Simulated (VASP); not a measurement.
# Au (Fm-3m) in VASP: single point with PBEsol

Aim: the single point of Au with PBEsol.

Program: VASP 6.6.1. These are calculated values, not measurements. Logs are shortened: lines on timing, memory, paths and dates and some standing lists are left out, and cuts for length are marked.

**1. The cell of the first run**

The structure is cubic, space group Fm-3m (No. 225). The conventional cell has a = 8.140 Å, b = 8.140 Å, c = 8.140 Å, α = 90.00°, β = 90.00°, γ = 90.00°. Within 3.8 Å of Au (site symmetry mmm) lie 10 Au at 2.88 Å. Within 3.8 Å of Au (site symmetry m-3m) lie 12 Au at 2.88 Å.

**2. Single point, PBEsol**

Contents of INCAR:

```
ALGO     = Normal         # electronic algorithm
EDIFF    = 1E-6           # SCF threshold, eV
ENCUT    = 400            # plane-wave cutoff, eV
GGA      = PS             # functional
GGA_COMPAT= False        
ISIF     = 2              # what is computed and relaxed
ISMEAR   = -1             # smearing method
LASPH    = True           # aspherical terms in the spheres
LCHARG   = True           # write CHGCAR
LELF     = True           # ELF
LREAL    = False          # projectors in reciprocal space
LVHAR    = True         
LWAVE    = False          # write WAVECAR
NBANDS   = 48             # bands
NELM     = 120            # most SCF steps
PREC     = Accurate       # precision mode
SIGMA    = 0.05           # smearing width, eV
```

Contents of KPOINTS:

```
k-points
0
Gamma
  2 2 2
```

Contents of POSCAR:

```
Au
1.0
    0.0000000000      4.0700000000      4.0700000000
    4.0700000000      0.0000000000      4.0700000000
    4.0700000000      4.0700000000      0.0000000000
Au
7
Direct
    0.0000000000      0.0000000000      0.0000000000
    0.0000000000      0.5000000000      0.0000000000
    0.0000000000      0.5000000000      0.5000000000
    0.5000000000      0.0000000000      0.0000000000
    0.5000000000      0.0000000000      0.5000000000
    0.5000000000      0.5000000000      0.0000000000
    0.5000000000      0.5000000000      0.5000000000
```

Potentials or basis: VASP PAW PBE potentials, release 64 (Au).

The run is started by

```
$ cat potpaw_PBE.64/Au/POTCAR > POTCAR
$ mpirun -np 1 vasp_std > vasp.out
```

OUTCAR:

```text
EDIFF = 1E-6
   ENCUT = 400
   GGA = PS
   ISIF = 2
   ISMEAR = -1
   LASPH = True
   LREAL = False
   NELM = 120
   PREC = Accurate

 ion  position               nearest neighbor table
   1  0.000  0.000  0.000-   2 2.88   4 2.88   3 2.88   5 2.88   2 2.88   3 2.88   6 2.88   4 2.88
                             5 2.88   6 2.88
   2  0.000  0.500  0.000-   1 2.88   3 2.88   6 2.88   3 2.88   7 2.88   1 2.88   4 2.88   4 2.88
                             6 2.88   7 2.88
   3  0.000  0.500  0.500-   2 2.88   7 2.88   1 2.88   2 2.88   6 2.88   1 2.88   5 2.88   5 2.88
                             6 2.88   7 2.88
   4  0.500  0.000  0.000-   1 2.88   5 2.88   6 2.88   5 2.88   7 2.88   2 2.88   6 2.88   7 2.88
                             1 2.88   2 2.88
   5  0.500  0.000  0.500-   4 2.88   7 2.88   1 2.88   4 2.88   6 2.88   3 2.88   6 2.88   7 2.88
                             1 2.88   3 2.88
   6  0.500  0.500  0.000-   2 2.88   4 2.88   7 2.88   3 2.88   5 2.88   7 2.88   1 2.88   4 2.88
                             5 2.88   1 2.88   2 2.88   3 2.88
   7  0.500  0.500  0.500-   3 2.88   5 2.88   6 2.88   2 2.88   4 2.88   6 2.88   4 2.88   5 2.88
                             2 2.88   3 2.88

  LATTYP: Found a face centered cubic cell.
 ALAT       =     8.1400000000

  Lattice vectors:

 A1 = (   0.0000000000,   4.0700000000,   4.0700000000)
 A2 = (   4.0700000000,   0.0000000000,   4.0700000000)
 A3 = (   4.0700000000,   4.0700000000,   0.0000000000)

Analysis of symmetry for initial positions (statically):
=====================================================================
 Subroutine PRICEL returns:
 Original cell was already a primitive cell.

 Routine SETGRP: Setting up the symmetry group for a
 face centered cubic supercell.

 Subroutine GETGRP returns: Found 48 space group operations
 (whereof  8 operations were pure point group operations)
 out of a pool of 48 trial point group operations.

The static configuration has the point symmetry D_2h.
 The point group associated with its full space group is O_h .

Analysis of symmetry for dynamics (positions and initial velocities):
=====================================================================
 Subroutine PRICEL returns:
 Original cell was already a primitive cell.

 Routine SETGRP: Setting up the symmetry group for a
 face centered cubic supercell.

 Subroutine GETGRP returns: Found 48 space group operations
 (whereof  8 operations were pure point group operations)
 out of a pool of 48 trial point group operations.

The dynamic configuration has the point symmetry D_2h.
 The point group associated with its full space group is O_h .

 Subroutine INISYM returns: Found 48 space group operations
 (whereof  8 operations are pure point group operations),
 and found     1 'primitive' translations

----------------------------------------------------------------------------------------

                                     Primitive cell

  volume of cell :     134.8383

  direct lattice vectors                    reciprocal lattice vectors
     0.000000000  4.070000000  4.070000000    -0.122850123  0.122850123  0.122850123
     4.070000000  0.000000000  4.070000000     0.122850123 -0.122850123  0.122850123
     4.070000000  4.070000000  0.000000000     0.122850123  0.122850123 -0.122850123

  length of vectors
     5.755849199  5.755849199  5.755849199     0.212782654  0.212782654  0.212782654

  position of ions in fractional coordinates (direct lattice)
     0.000000000  0.000000000  0.000000000
     0.000000000  0.500000000  0.000000000
     0.000000000  0.500000000  0.500000000
     0.500000000  0.000000000  0.000000000
     0.500000000  0.000000000  0.500000000
     0.500000000  0.500000000  0.000000000
     0.500000000  0.500000000  0.500000000

  ion indices of the primitive-cell ions
   primitive index   ion index
                 1           1
                 2           2
                 3           3
                 4           4
                 5           5
                 6           6
                 7           7

----------------------------------------------------------------------------------------

 KPOINTS: k-points

Automatic generation of k-mesh.
 Grid dimensions read from file:
 generate k-points for:    2    2    2

 Generating k-lattice:

  Cartesian coordinates                     Fractional coordinates (reciprocal lattice)
    -0.061425061  0.061425061  0.061425061     0.500000000  0.000000000  0.000000000
     0.061425061 -0.061425061  0.061425061     0.000000000  0.500000000  0.000000000
     0.061425061  0.061425061 -0.061425061     0.000000000  0.000000000  0.500000000

  Length of vectors
     0.106391327  0.106391327  0.106391327

  Shift w.r.t. Gamma in fractional coordinates (k-lattice)
     0.000000000  0.000000000  0.000000000

 Subroutine IBZKPT returns following result:
 ===========================================

 Found      3 irreducible k-points:

 Following reciprocal coordinates:
            Coordinates               Weight
  0.000000  0.000000  0.000000      1.000000
  0.500000  0.000000  0.000000      4.000000
  0.500000  0.500000  0.000000      3.000000
   k-points           NKPTS =      3   k-points in BZ     NKDIM =      3   number of bands    NBANDS=     48
   number of dos      NEDOS =    301   number of ions     NIONS =      7
   total plane-waves  NPLWV =  64000
   dimension x,y,z NGX =    40 NGY =   40 NGZ =   40
   dimension x,y,z NGXF=    80 NGYF=   80 NGZF=   80
   ions per type =               7
   NGX,Y,Z   is equivalent  to a cutoff of  11.55, 11.55, 11.55 a.u.
   NGXF,Y,Z  is equivalent  to a cutoff of  23.11, 23.11, 23.11 a.u.
 SYSTEM =  unknown system
   PREC   = accura    normal or accurate (medium, high low for compatibility)
   ISTART =      0    job   : 0-new  1-cont  2-samecut
   ICHARG =      2    charge: 1-file 2-atom 10-const
   ISPIN  =      1    spin polarized calculation?
   LNONCOLLINEAR =      F non collinear calculations
   LSORBIT =      F    spin-orbit coupling
   LASPH  =      T    aspherical Exc in radial PAW
   ENCUT  =  400.0 eV  29.40 Ry    5.42 a.u.   9.39  9.39  9.39*2*pi/ulx,y,z
   NELM   =    120;   NELMIN=  2; NELMDL= -5     # of ELM steps
   EDIFF  = 0.1E-05   stopping-criterion for ELM
   LREAL  =      F    real-space projection
   EDIFFG = 0.1E-04   stopping-criterion for IOM
   NSW    =      0    number of steps for IOM
   IBRION =     -1    ionic relax: 0-MD 1-quasi-New 2-CG
   NFREE  =      0    steps in history (QN), initial steepest desc. (CG)
   ISIF   =      2    stress and relaxation
   ISYM   =      2    0-nonsym 1-usesym 2-fastsym
   POTIM  = 0.5000    time-step for ionic-motion
   TEBEG  =    0.0;   TEEND  =   0.0 temperature during run
   PSTRESS=    0.0 pullay stress
   NELECT =      77.0000    total number of electrons
   NUPDOWN=      -1.0000    fix difference up-down
   EMIN   =  10.00;   EMAX   =-10.00  energy-range for DOS
   EFERMI =   0.00;   METHOD = LEGACY
   ISMEAR =    -1;   SIGMA  =   0.05  broadening in eV -4-tet -1-fermi 0-gaus
   EFERMI_NEDOS =   21; number of points for ismear=-14 and -15
   IALGO  =     38    algorithm
   IMIX   =      4    mixing-type and parameters
     AMIX     =   0.40;   BMIX     =  1.00
     AMIX_MAG =   1.60;   BMIX_MAG =  1.00
  volume/ion in A,a.u.               =      19.26       129.99
  Fermi-wavevector in a.u.,A,eV,Ry     =   1.358211  2.566647 25.099182  1.844738
  Thomas-Fermi vector in A             =   2.485064
   LORBIT       =      0    0 simple, 1 ext, 2 COOP (PROOUT), +10 PAW based schemes
   GGA     = PS    functional components
   LHFCALC =     F    Hartree Fock is set to
   AEXX    =    0.0000 exact exchange contribution
   IVDW    =     0    specifies the selected vdW correction
   LEPSILON=     F    determine dielectric tensor
   LRPA    =     F    only Hartree local field effects (RPA)
 non-spin polarized calculation
  energy-cutoff  :      400.00
  volume of cell :      134.84
 maximum number of plane-waves:      2452
 NGX is ok and might be reduce to    40

 number of electron      76.9999980 magnetization

 Free energy of the ion-electron system (eV)
  ---------------------------------------------------
  ext. energy  EPLUGINS =         0.00000000
  ---------------------------------------------------
  free energy    TOTEN  =       -25.57437152 eV

  energy without entropy =      -25.56550291  energy(sigma->0) =      -25.56993722

 E-fermi :   7.8862     XC(G=0): -12.0109

 val. band max:        7.6638490557   @ k =   0.5000   0.5000   0.0000
 cond. band min:       8.0734154664   @ k =   0.5000   0.5000   0.0000
 fundamental gap:      0.4095664106
 Fermi energy:         7.8862425205

 k-point     1 :       0.0000    0.0000    0.0000
  band No.  band energies     occupation
      1      -1.7609      2.00000
      2       0.4499      2.00000
      3       0.4499      2.00000
      4       0.4499      2.00000
      5       0.4697      2.00000
      6       1.0851      2.00000
[... 40 lines left out ...]
     47      11.8171      0.00000
     48      13.3417      0.00000

 k-point     2 :       0.5000    0.0000    0.0000
  band No.  band energies     occupation
      1      -0.3595      2.00000
      2       0.3127      2.00000
      3       1.1355      2.00000
      4       1.1355      2.00000
      5       1.2646      2.00000
      6       2.0956      2.00000
[... 40 lines left out ...]
     47      14.2339      0.00000
     48      14.2339      0.00000

 k-point     3 :       0.5000    0.5000    0.0000
  band No.  band energies     occupation
      1       0.3927      2.00000
      2       0.6885      2.00000
      3       1.5452      2.00000
      4       1.7148      2.00000
      5       1.7148      2.00000
      6       1.8119      2.00000
[... 40 lines left out ...]
     47      14.8158      0.00000
     48      16.2498      0.00000

------------------------ aborting loop because EDIFF is reached ----------------------------------------

  FORCE on cell =-STRESS in cart. coord.  units (eV):
  Direction    XX          YY          ZZ          XY          YZ          ZX
  --------------------------------------------------------------------------------------
  -------------------------------------------------------------------------------------
  Total       -3.6280733     -3.6280733     -3.6280733      0.0000000     -0.0000000      0.0000000
  in kB      -43.1095418    -43.1095418    -43.1095418      0.0000000     -0.0000000      0.0000000
  external PRESSURE =     -43.1095418 kB  Pullay stress =       0.0000000 kB

 VOLUME and BASIS-vectors are now :
 -----------------------------------------------------------------------------
  energy-cutoff  :      400.00
  volume of cell :      134.84
      direct lattice vectors                 reciprocal lattice vectors
     0.000000000  4.070000000  4.070000000    -0.122850123  0.122850123  0.122850123
     4.070000000  0.000000000  4.070000000     0.122850123 -0.122850123  0.122850123
     4.070000000  4.070000000  0.000000000     0.122850123  0.122850123 -0.122850123

 POSITION                                       TOTAL-FORCE (eV/Angst)
 -----------------------------------------------------------------------------------
      0.00000      0.00000      0.00000        -0.000000      0.000000      0.000000
      2.03500      0.00000      2.03500        -0.000000      0.000000      0.000000
      4.07000      2.03500      2.03500        -0.000000     -0.000000      0.000000
      0.00000      2.03500      2.03500         0.000000     -0.000000     -0.000000
      2.03500      4.07000      2.03500        -0.000000     -0.000000      0.000000
      2.03500      2.03500      4.07000         0.000000      0.000000     -0.000000
      4.07000      4.07000      4.07000        -0.000000      0.000000      0.000000
 -----------------------------------------------------------------------------------
    total drift:                                0.000000     -0.000000      0.000000

  FREE ENERGIE OF THE ION-ELECTRON SYSTEM (eV)
  ---------------------------------------------------
  free  energy   TOTEN  =       -25.5743715239 eV

  energy  without entropy=      -25.5655029081  energy(sigma->0) =      -25.56993722
```

Wall time 29 s (1 thread of Intel Xeon 8481C, shared host); peak memory 0.22 GiB.

Results:

* Free energy: -25.5744 eV
* Pressure: -4.3 GPa
* Band gap on the k mesh: zero (an odd number of electrons rules out a gap without spin polarisation)

Caveat: the k points lie up to 0.67 Å⁻¹ apart, too coarse for converged energies and pressures of a metal; the PAW data sets were made with another functional, which shifts forces and pressure a little; spin-orbit coupling is left out, which moves the levels of the heavy elements.

The gap in the log of VASP goes by the Fermi energy; the results here count the filled bands.